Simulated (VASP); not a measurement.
Wanted: the native input for a VASP 6.6.1 run.

```
Task                   : single point
Functional             : PBE
Potentials or basis    : VASP PAW PBE potentials, release 64 (Ba_sv, Ti_sv, O)
Cutoff                 : 520 eV
k mesh                 : 6 × 6 × 6
Occupations            : gaussian, width 0.05 eV
Spin                   : no spin polarisation
Dipole correction      : no
Further INCAR settings : ALGO = Normal; EDIFF = 1e-06; NBANDS = 28
```

The structure of BaTiO3 lies in POSCAR:

```
BaTiO3
1.0
    3.9682981102      0.0000000000      0.0000000000
    0.0000000000      3.9682981102      0.0000000000
    0.0000000000      0.0000000000      4.0685963522
Ba Ti O
1 1 3
Direct
    0.0000000000      0.0000000000     -0.0023958518
    0.5000000000      0.5000000000      0.4814471887
    0.5000000000      0.5000000000      0.0290095510
    0.5000000000      0.0000000000      0.5174695561
    0.0000000000      0.5000000000      0.5174695561
```

One way to write it, as run:

INCAR

```
  ALGO = Normal
  EDIFF = 1E-6
  ENCUT = 520
  GGA = PE
  ISIF = 2
  ISMEAR = 0
  LASPH = T
  LCHARG = F
  LREAL = F
  LWAVE = F
  NBANDS = 28
  NELM = 80
  PREC = Accurate
  SIGMA = 0.05
```

KPOINTS

```
k-points
0
Gamma
  6 6 6
```

Potentials or basis: VASP PAW PBE potentials, release 64 (Ba_sv, Ti_sv, O).

Launch:

```bash
$ cat potpaw_PBE.64/Ba_sv/POTCAR potpaw_PBE.64/Ti_sv/POTCAR potpaw_PBE.64/O/POTCAR > POTCAR
$ mpirun -np 1 vasp_std > vasp.out
```

Results of the run:

```json
{
  "Pressure": "6.2 GPa",
  "Largest force": "0.057 eV/Å",
  "Band gap on the k mesh": "1.81 eV (least direct gap 2.24 eV)"
}
```

Caveat: the cell stands under pressure; spin-orbit coupling is left out, which moves the levels of the heavy elements.

It took 91 s on 1 thread of Intel(R) Xeon(R) Platinum 8259CL CPU @ 2.50GHz (Skylake/Cascade Lake) (shared host), peak memory 0.22 GiB.
